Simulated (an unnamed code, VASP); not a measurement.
# One calculation of LiFeS, two programs

```
Fe S Li
1.0
     4.13987    0.00000    0.00000
     0.00000    4.13987    0.00000
     0.00000    0.00000    5.96691
Fe S Li
2 2 2
Direct
  0.00000 0.00000 0.00000
  0.50000 0.50000 0.00000
  0.00000 0.50000 0.76380
  0.50000 0.00000 0.23620
  0.00000 0.00000 0.50000
  0.50000 0.50000 0.50000
```

Alike in both runs: task single point; functional PBE; k mesh 4 × 4 × 3; collinear spin.

|  | VASP | unnamed code |
| --- | --- | --- |
| version | VASP 6.6.1 | unnamed code |
| potentials or method | VASP PAW PBE potentials, release 64 (Fe, S, Li_sv), cutoff 520 eV | PAW plane waves |
| occupations | methfessel-paxton of order 1, width 0.1833 eV | cold, width 0.1833 eV |
| valence electrons in the cell | 34 | 50 |

VASP gave:

| Property | Result |
| --- | --- |
| gap on the k mesh at the Fermi level (eV) | none |
| rms of the force components (eV/Å) | 0.018 |
| net moment per atom (μB) | 1.01 |
| size of the moment on the site where the two differ most (μB) | 2.91 |

**Question.** Estimate the unnamed code's values.

**Answer.** gap on the k mesh at the Fermi level (eV): none; rms of the force components (eV/Å): 0.019; net moment per atom (μB): 1.01; size of the moment on the site where the two differ most (μB): 2.88.

Site moments also hang on the region over which each program counts them. Atom by atom the forces differ by 0.001 eV/Å (rms over components). A gap of «none» marks a metal or a gap that the smearing closes. VASP's potentials hold 34 valence electrons a cell and the unnamed code's 50, so a difference there can come from the potentials and not from the codes. The unnamed code's warnings: stability check not made.

The k mesh is coarse, so the values compare programs but aren't converged. Noted on VASP's run: the cutoff is short for stress, so the pressure is rough.

Cost of the runs:

- unnamed code: 11 s of wall time on 1 thread of an Arm Neoverse V2, started by `dft run input.yaml --threads 1 --pin off --max-ram 2560MiB --backend cpu --events-out ev --progress --plain --runs-dir out`.

Each run was timed once on a shared host, so it is rough. A time includes anything else that the run computed. The unnamed code was a development build. These times show the scale of the cost.
